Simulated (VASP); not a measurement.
A run of VASP 6.6.1 is set up as follows.

File INCAR:

```
ALGO = Normal
EDIFF = 1E-6
ENCUT = 520
GGA = PE
GGA_COMPAT = F
ISIF = 2
ISMEAR = -1
LASPH = T
LCHARG = F
LREAL = F
LWAVE = F
NBANDS = 81
NELM = 120
PREC = Accurate
SIGMA = 0.01
```

Contents of KPOINTS:

```
k-points
0
Gamma
  1 1 1
```

File POSCAR:

```
Si11N16
1.0
    7.6639217100      0.0000000000      0.0000000000
   -3.8319608600      6.6371509000      0.0000000000
    0.0000000000      0.0000000000      5.8525451500
Si N
11 16
Direct
    0.2047260535      0.8075355044      0.3699785212
    0.4701011978      0.1992728537      0.3884151154
    0.8050245339      0.5797710581      0.1236438133
    0.1739560318      0.3969355285      0.3756932999
    0.5784410133      0.7586203894      0.3751012498
    0.7721579394      0.1687611171      0.1235281372
    0.2254484757      0.8464205628      0.8708775190
    0.8062263931      0.5812201739      0.6261685995
    0.1817987353      0.4126778254      0.8758744903
    0.5810866721      0.7579038168      0.8746879979
    0.7743528478      0.1686493221      0.6298755337
    0.3193557519      0.6594713705      0.3731591887
    0.6590437046      0.3169370460      0.1545085047
    0.9445512650      0.6609516743      0.3743246645
    0.2819453764      0.9575375181      0.1360500397
    0.6653564251      0.7047766535      0.1270930819
    0.3585785636      0.3403876202      0.3809188896
    0.0342206800      0.3178958911      0.1227459134
    0.6904524002      0.0254431461      0.3763707829
    0.3253118991      0.6773038715      0.8726442717
    0.6643187180      0.3193724283      0.6052799097
    0.9523566614      0.6608921608      0.8739965039
    0.2915665383      0.9635959912      0.6026851412
    0.6674433271      0.7068410935      0.6222937041
    0.4095557849      0.3996704369      0.8771001109
    0.0350948028      0.3164909208      0.6289995046
    0.6998455933      0.0269365580      0.8765027639
```

Potentials or basis: VASP PAW PBE potentials, release 64 (Si, N).

Run with:

```console
$ cat potpaw_PBE.64/Si/POTCAR potpaw_PBE.64/N/POTCAR > POTCAR
$ mpirun -np 1 vasp_gam > vasp.out
```

(1) What does it give for the largest force?

(2) Predict the pressure.

Results:

(1) 0.072 eV/Å.

(2) -1.8 GPa.

Caveat: the k points lie up to 1.07 Å⁻¹ apart, too coarse for converged energies, forces and pressures.

Timing: the PBE single point behind this (27 atoms in its input) took 63 s of wall time on one MPI rank of Intel Xeon 8481C. The host was shared with other jobs, which can slow a run.
